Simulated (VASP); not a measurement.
# SmH3: single point with PBE

SmH3:

```
Sm H
1.0
     4.95275    0.00000    0.00000
    -2.47638    4.28921    0.00000
     0.00000    0.00000    3.91502
Sm H
2 6
Direct
  0.33333 0.66667 0.75000
  0.66667 0.33333 0.25000
  0.18481 0.36962 0.25000
  0.63038 0.81519 0.25000
  0.18481 0.81519 0.25000
  0.81519 0.63038 0.75000
  0.36962 0.18481 0.75000
  0.81519 0.18481 0.75000
```

The cell was generated, and may not be a known phase.

```yaml
Program: VASP 6.6.1
Task: single point
Functional: PBE
Potentials_or_basis: VASP PAW PBE potentials, release 64 (Sm_3, H), 4f in core
Cutoff: 500 eV
k_mesh: 6 × 6 × 4
Occupations: gaussian, width 0.1 eV
Spin: no spin polarisation
Dipole_correction: no
Further_INCAR_settings: ALGO = Normal; EDIFF = 1e-06; NBANDS = 24
```

* Pressure: 0.1 GPa
* Band gap on the k mesh: 0.73 eV

Stress tensor (GPa, compression positive):
```
-0.02  0.00  0.00
 0.00 -0.02  0.00
 0.00  0.00  0.48
```

Levels at points of the mesh, in eV from the valence-band top:
```tsv
k point	band 10	band 11	band 12	band 13	band 14	band 15	band 16	band 17	band 18	band 19
(0.00, 0.00, 0.00)	-5.12	-3.38	-3.38	-1.16	-1.16	1.75	1.75	1.98	4.47	4.47
(0.50, 0.00, 0.00)	-5.14	-4.44	-2.02	-1.07	-0.51	1.18	1.48	1.51	1.67	3.71
(0.00, 0.00, 0.50)	-4.86	-3.56	-3.56	-3.56	-3.56	4.99	4.99	4.99	4.99	4.99
(0.50, 0.00, 0.50)	-4.23	-3.37	-3.37	-2.70	-2.70	1.78	1.78	2.48	2.48	4.78
```

Run time: 34 s on 1 thread of Intel(R) Xeon(R) Platinum 8259CL CPU @ 2.50GHz (Skylake/Cascade Lake), with other jobs on the host, peak memory 0.2 GiB.

Caveat: spin-orbit coupling is left out, which moves the levels of the heavy elements; the 4f electrons are frozen in the core, so they carry no moment and show no levels. Spin polarisation is off, so any magnetic state and its effect on volume and gap are missing.
